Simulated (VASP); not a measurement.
# Te4O (Pm-3m) in VASP: further runs

Runs on Te4O. Level: PBE. Tasks: relaxation of cell and atoms, single point.

Everything below comes from runs of VASP 6.6.1. Logs are shortened: lines on timing, memory, paths and dates and some standing lists are left out, and cuts for length are marked.

## 1. The cell of the first run

The structure is cubic, space group Pm-3m (No. 221). Conventional cell: a = 5.083 Å, b = 5.083 Å, c = 5.083 Å, α = 90.00°, β = 90.00°, γ = 90.00°. Within 3.4 Å of Te (site symmetry 4/mmm) lie 2 O at 2.54 Å. Within 4.7 Å of Te (site symmetry m-3m) lie 12 Te at 3.59 Å and 8 O at 4.40 Å. O (site symmetry m-3m) has 6 Te at 2.54 Å within 3.4 Å.

The cell was generated, and may not be a known phase.

## 2. Relaxation of cell and atoms, PBE

File INCAR:

```
SYSTEM = Te4O
PREC = Accurate
ENCUT = 600
EDIFF = 1E-6
ISMEAR = 0
SIGMA = 0.1
LREAL = .FALSE.
LASPH = .TRUE.
NELM = 60
ALGO = Normal
ISIF = 3
LWAVE = .FALSE.
LCHARG = .FALSE.
GGA = PE
IBRION = 2
NSW = 90
EDIFFG = -0.04
```

File KPOINTS:

```
Automatic mesh
0
G
  4 4 4
  0 0 0
```

File POSCAR:

```
Te4O
1.0
    5.0834862100      0.0000000000      0.0000000000
    0.0000000000      5.0834862100      0.0000000000
    0.0000000000      0.0000000000      5.0834862100
Te O
4 1
Direct
    0.0000000000      0.5000000000      0.5000000000
    0.5000000000      0.5000000000      0.0000000000
    0.5000000000      0.0000000000      0.5000000000
    0.0000000000      0.0000000000      0.0000000000
    0.5000000000      0.5000000000      0.5000000000
```

Potentials or basis: VASP PAW PBE potentials, release 64 (Te, O).

The run is started by

```
$ cat potpaw_PBE.64/Te/POTCAR potpaw_PBE.64/O/POTCAR > POTCAR
$ mpirun -np 1 vasp_std > vasp.out
```

OUTCAR:

```text
SYSTEM = Te4O
   PREC = Accurate
   ENCUT = 600
   EDIFF = 1E-6
   ISMEAR = 0
   LREAL = .FALSE.
   LASPH = .TRUE.
   NELM = 60
   ISIF = 3
   GGA = PE
   IBRION = 2
   NSW = 90
   EDIFFG = -0.04

 ion  position               nearest neighbor table
   1  0.000  0.500  0.500-   5 2.54   5 2.54   4 3.59   2 3.59   2 3.59   4 3.59   3 3.59   4 3.59
                             4 3.59   2 3.59   3 3.59   3 3.59   2 3.59   3 3.59
   2  0.500  0.500  0.000-   5 2.54   5 2.54   4 3.59   1 3.59   1 3.59   3 3.59   3 3.59   3 3.59
                             4 3.59   3 3.59   1 3.59   4 3.59   1 3.59   4 3.59
   3  0.500  0.000  0.500-   5 2.54   5 2.54   4 3.59   1 3.59   2 3.59   4 3.59   1 3.59   2 3.59
                             2 3.59   2 3.59   1 3.59   4 3.59   4 3.59   1 3.59
   4  0.000  0.000  0.000-   1 3.59   2 3.59   3 3.59   1 3.59   3 3.59   1 3.59   2 3.59   1 3.59
                             2 3.59   3 3.59   3 3.59   2 3.59
   5  0.500  0.500  0.500-   1 2.54   2 2.54   3 2.54   2 2.54   3 2.54   1 2.54

  LATTYP: Found a simple cubic cell.
 ALAT       =     5.0834862100

  Lattice vectors:

 A1 = (   5.0834862100,   0.0000000000,   0.0000000000)
 A2 = (   0.0000000000,   5.0834862100,   0.0000000000)
 A3 = (   0.0000000000,   0.0000000000,   5.0834862100)

Analysis of symmetry for initial positions (statically):
=====================================================================
 Subroutine PRICEL returns:
 Original cell was already a primitive cell.

 Routine SETGRP: Setting up the symmetry group for a
 simple cubic supercell.

 Subroutine GETGRP returns: Found 48 space group operations
 (whereof 48 operations were pure point group operations)
 out of a pool of 48 trial point group operations.

The static configuration has the point symmetry O_h .

Analysis of symmetry for dynamics (positions and initial velocities):
=====================================================================
 Subroutine PRICEL returns:
 Original cell was already a primitive cell.

 Routine SETGRP: Setting up the symmetry group for a
 simple cubic supercell.

 Subroutine GETGRP returns: Found 48 space group operations
 (whereof 48 operations were pure point group operations)
 out of a pool of 48 trial point group operations.

The dynamic configuration has the point symmetry O_h .

 Subroutine INISYM returns: Found 48 space group operations
 (whereof 48 operations are pure point group operations),
 and found     1 'primitive' translations

----------------------------------------------------------------------------------------

                                     Primitive cell

  volume of cell :     131.3666

  direct lattice vectors                    reciprocal lattice vectors
     5.083486210  0.000000000  0.000000000     0.196715395  0.000000000  0.000000000
     0.000000000  5.083486210  0.000000000     0.000000000  0.196715395  0.000000000
     0.000000000  0.000000000  5.083486210     0.000000000  0.000000000  0.196715395

  length of vectors
     5.083486210  5.083486210  5.083486210     0.196715395  0.196715395  0.196715395

  position of ions in fractional coordinates (direct lattice)
     0.000000000  0.500000000  0.500000000
     0.500000000  0.500000000  0.000000000
     0.500000000  0.000000000  0.500000000
     0.000000000  0.000000000  0.000000000
     0.500000000  0.500000000  0.500000000

  ion indices of the primitive-cell ions
   primitive index   ion index
                 1           1
                 2           2
                 3           3
                 4           4
                 5           5

----------------------------------------------------------------------------------------

 KPOINTS: Automatic mesh

Automatic generation of k-mesh.
 Grid dimensions read from file:
 generate k-points for:    4    4    4

 Generating k-lattice:

  Cartesian coordinates                     Fractional coordinates (reciprocal lattice)
     0.049178849  0.000000000  0.000000000     0.250000000  0.000000000  0.000000000
     0.000000000  0.049178849  0.000000000     0.000000000  0.250000000  0.000000000
     0.000000000  0.000000000  0.049178849     0.000000000  0.000000000  0.250000000

  Length of vectors
     0.049178849  0.049178849  0.049178849

  Shift w.r.t. Gamma in fractional coordinates (k-lattice)
     0.000000000  0.000000000  0.000000000

 Subroutine IBZKPT returns following result:
 ===========================================

 Found     10 irreducible k-points:

 Following reciprocal coordinates:
            Coordinates               Weight
  0.000000  0.000000  0.000000      1.000000
  0.250000  0.000000  0.000000      6.000000
  0.500000  0.000000  0.000000      3.000000
  0.250000  0.250000  0.000000     12.000000
  0.500000  0.250000  0.000000     12.000000
  0.500000  0.500000  0.000000      3.000000
  0.250000  0.250000  0.250000      8.000000
  0.500000  0.250000  0.250000     12.000000
  0.500000  0.500000  0.250000      6.000000
  0.500000  0.500000  0.500000      1.000000
   k-points           NKPTS =     10   k-points in BZ     NKDIM =     10   number of bands    NBANDS=     19
   number of dos      NEDOS =    301   number of ions     NIONS =      5
   total plane-waves  NPLWV =  74088
   dimension x,y,z NGX =    42 NGY =   42 NGZ =   42
   dimension x,y,z NGXF=    84 NGYF=   84 NGZF=   84
   ions per type =               4   1
   NGX,Y,Z   is equivalent  to a cutoff of  13.74, 13.74, 13.74 a.u.
   NGXF,Y,Z  is equivalent  to a cutoff of  27.47, 27.47, 27.47 a.u.
 SYSTEM =  Te4O
   PREC   = accura    normal or accurate (medium, high low for compatibility)
   ISTART =      0    job   : 0-new  1-cont  2-samecut
   ICHARG =      2    charge: 1-file 2-atom 10-const
   ISPIN  =      1    spin polarized calculation?
   LNONCOLLINEAR =      F non collinear calculations
   LSORBIT =      F    spin-orbit coupling
   LASPH  =      T    aspherical Exc in radial PAW
   ENCUT  =  600.0 eV  44.10 Ry    6.64 a.u.  10.15 10.15 10.15*2*pi/ulx,y,z
   NELM   =     60;   NELMIN=  2; NELMDL= -5     # of ELM steps
   EDIFF  = 0.1E-05   stopping-criterion for ELM
   LREAL  =      F    real-space projection
   EDIFFG = -.4E-01   stopping-criterion for IOM
   NSW    =     90    number of steps for IOM
   IBRION =      2    ionic relax: 0-MD 1-quasi-New 2-CG
   NFREE  =      1    steps in history (QN), initial steepest desc. (CG)
   ISIF   =      3    stress and relaxation
   ISYM   =      2    0-nonsym 1-usesym 2-fastsym
   POTIM  = 0.5000    time-step for ionic-motion
   TEBEG  =    0.0;   TEEND  =   0.0 temperature during run
   PSTRESS=    0.0 pullay stress
   NELECT =      30.0000    total number of electrons
   NUPDOWN=      -1.0000    fix difference up-down
   EMIN   =  10.00;   EMAX   =-10.00  energy-range for DOS
   EFERMI =   0.00;   METHOD = LEGACY
   ISMEAR =     0;   SIGMA  =   0.10  broadening in eV -4-tet -1-fermi 0-gaus
   EFERMI_NEDOS =   21; number of points for ismear=-14 and -15
   IALGO  =     38    algorithm
   IMIX   =      4    mixing-type and parameters
     AMIX     =   0.40;   BMIX     =  1.00
     AMIX_MAG =   1.60;   BMIX_MAG =  1.00
  volume/ion in A,a.u.               =      26.27       177.30
  Fermi-wavevector in a.u.,A,eV,Ry     =   1.000661  1.890975 13.623816  1.001322
  Thomas-Fermi vector in A             =   2.133032
   LORBIT       =      0    0 simple, 1 ext, 2 COOP (PROOUT), +10 PAW based schemes
   GGA     = PE    functional components
   LHFCALC =     F    Hartree Fock is set to
   AEXX    =    0.0000 exact exchange contribution
   IVDW    =     0    specifies the selected vdW correction
   LEPSILON=     F    determine dielectric tensor
   LRPA    =     F    only Hartree local field effects (RPA)
 conjugate gradient relaxation of ions
 non-spin polarized calculation
 Gauss-broadening in eV      SIGMA  =   0.10
  energy-cutoff  :      600.00
  volume of cell :      131.37
 maximum number of plane-waves:      4428
 NGX is ok and might be reduce to    42

--------------------------------------- Ionic step        1  -------------------------------------------

 number of electron      29.9999999 magnetization

 Free energy of the ion-electron system (eV)
  ---------------------------------------------------
  ext. energy  EPLUGINS =         0.00000000
  ---------------------------------------------------
  free energy    TOTEN  =       -16.07185571 eV

  energy without entropy =      -16.04479511  energy(sigma->0) =      -16.05832541

 E-fermi :   6.6308     XC(G=0):  -9.8170

 val. band max:        6.5882378978   @ k =   0.2500   0.2500   0.2500
 cond. band min:       6.6384804391   @ k =   0.2500   0.2500   0.0000
 fundamental gap:      0.0502425413
 Fermi energy:         6.6308047388

 k-point     1 :       0.0000    0.0000    0.0000
  band No.  band energies     occupation
      1     -12.3058      2.00000
      2      -5.8067      2.00000
      3      -3.5118      2.00000
      4      -3.5118      2.00000
      5      -3.0975      2.00000
      6       0.1671      2.00000
[... 11 lines left out ...]
     18       9.6121      0.00000
     19       9.6121      0.00000

 k-point     2 :       0.2500    0.0000    0.0000
  band No.  band energies     occupation
      1     -12.2823      2.00000
      2      -5.6632      2.00000
      3      -4.1044      2.00000
      4      -3.4824      2.00000
      5      -3.3438      2.00000
      6       0.3079      2.00000
[... 248 lines left out ...]
 POSITION                                       TOTAL-FORCE (eV/Angst)
 -----------------------------------------------------------------------------------
     -0.00000      2.44317      2.44317        -0.000000      0.000000      0.000000
      2.44317      2.44317     -0.00000        -0.000000      0.000000     -0.000000
      2.44317     -0.00000      2.44317         0.000000      0.000000      0.000000
      0.00000      0.00000      0.00000        -0.000000      0.000000      0.000000
      2.44317      2.44317      2.44317        -0.000000      0.000000      0.000000
 -----------------------------------------------------------------------------------
    total drift:                                0.000000     -0.000000     -0.000000

  FREE ENERGIE OF THE ION-ELECTRON SYSTEM (eV)
  ---------------------------------------------------
  free  energy   TOTEN  =       -16.2345201447 eV

  energy  without entropy=      -16.2083614518  energy(sigma->0) =      -16.22144080

--------------------------------------- Ionic step        3  -------------------------------------------

 number of electron      30.0000003 magnetization

 Free energy of the ion-electron system (eV)
  ---------------------------------------------------
  ext. energy  EPLUGINS =         0.00000000
  ---------------------------------------------------
  free energy    TOTEN  =       -16.25738279 eV

  energy without entropy =      -16.23133055  energy(sigma->0) =      -16.24435667

 E-fermi :   7.8267     XC(G=0): -10.2199

 val. band max:        7.8205686548   @ k =   0.2500   0.2500   0.0000
 cond. band min:       7.8679579932   @ k =   0.5000   0.2500   0.2500
 fundamental gap:      0.0473893385
 Fermi energy:         7.8266709416

 k-point     1 :       0.0000    0.0000    0.0000
  band No.  band energies     occupation
      1     -11.7711      2.00000
      2      -5.0749      2.00000
      3      -2.3767      2.00000
      4      -2.3767      2.00000
      5      -1.8083      2.00000
      6       0.6290      2.00000
[... 11 lines left out ...]
     18      11.2867      0.00000
     19      11.2867      0.00000

 k-point     2 :       0.2500    0.0000    0.0000
  band No.  band energies     occupation
      1     -11.7409      2.00000
      2      -4.9405      2.00000
      3      -3.1535      2.00000
      4      -2.3359      2.00000
      5      -2.1445      2.00000
      6       0.7825      2.00000
[... 200 lines left out ...]
 VOLUME and BASIS-vectors are now :
 -----------------------------------------------------------------------------
  energy-cutoff  :      600.00
  volume of cell :      120.18
      direct lattice vectors                 reciprocal lattice vectors
     4.934910846 -0.000000000 -0.000000000     0.202637906  0.000000000 -0.000000000
    -0.000000000  4.934910846 -0.000000000     0.000000000  0.202637906 -0.000000000
     0.000000000  0.000000000  4.934910846     0.000000000  0.000000000  0.202637906

 POSITION                                       TOTAL-FORCE (eV/Angst)
 -----------------------------------------------------------------------------------
     -0.00000      2.46746      2.46746         0.000000      0.000000     -0.000000
      2.46746      2.46746     -0.00000        -0.000000      0.000000      0.000000
      2.46746     -0.00000      2.46746         0.000000      0.000000     -0.000000
      0.00000      0.00000      0.00000        -0.000000      0.000000     -0.000000
      2.46746      2.46746      2.46746        -0.000000      0.000000     -0.000000
 -----------------------------------------------------------------------------------
    total drift:                                0.000000     -0.000000     -0.000000

  FREE ENERGIE OF THE ION-ELECTRON SYSTEM (eV)
  ---------------------------------------------------
  free  energy   TOTEN  =       -16.2573827859 eV

  energy  without entropy=      -16.2313305540  energy(sigma->0) =      -16.24435667

 reached required accuracy - stopping structural energy minimisation
```

Run time: 61 s. Hardware: 1 thread of Intel Xeon Platinum 8488C (Sapphire Rapids), shared host; peak memory 0.27 GiB.

What came out:

```
Free energy                           : -16.2574 eV
Relaxed volume                        : 24.04 Å³/atom
Relaxed cell                          : a = 4.935 Å, b = 4.935 Å, c = 4.935 Å, α = 90.00°, β = 90.00°, γ = 90.00°
Space group after relaxing (to 0.1 Å) : Pm-3m (No. 221)
Energy gained by relaxing             : 37.1 meV/atom
Ionic steps                           : 3
Pressure after relaxing               : 0.0 GPa
Band gap on the k mesh                : zero (bands 15 and 16 overlap by 1.97 eV)
```

Step by step:
```csv
step,energy change (eV),largest force (eV/Å),pressure (GPa),volume (Å³)
1,0.0000,0.0000,-4.90,131.37
2,-0.1627,0.0000,2.16,116.67
3,-0.1855,0.0000,0.00,120.18
```

Final structure:
```
Te O
1.0
     4.93491    0.00000    0.00000
     0.00000    4.93491    0.00000
     0.00000    0.00000    4.93491
Te O
4 1
Direct
  0.00000 0.50000 0.50000
  0.50000 0.50000 0.00000
  0.50000 0.00000 0.50000
  0.00000 0.00000 0.00000
  0.50000 0.50000 0.50000
```

Caveat: spin-orbit coupling is left out, which moves the levels of the heavy elements.

(Continued in part 2 of 2.)

The gap in the log of VASP goes by the Fermi energy; the results here count the filled bands.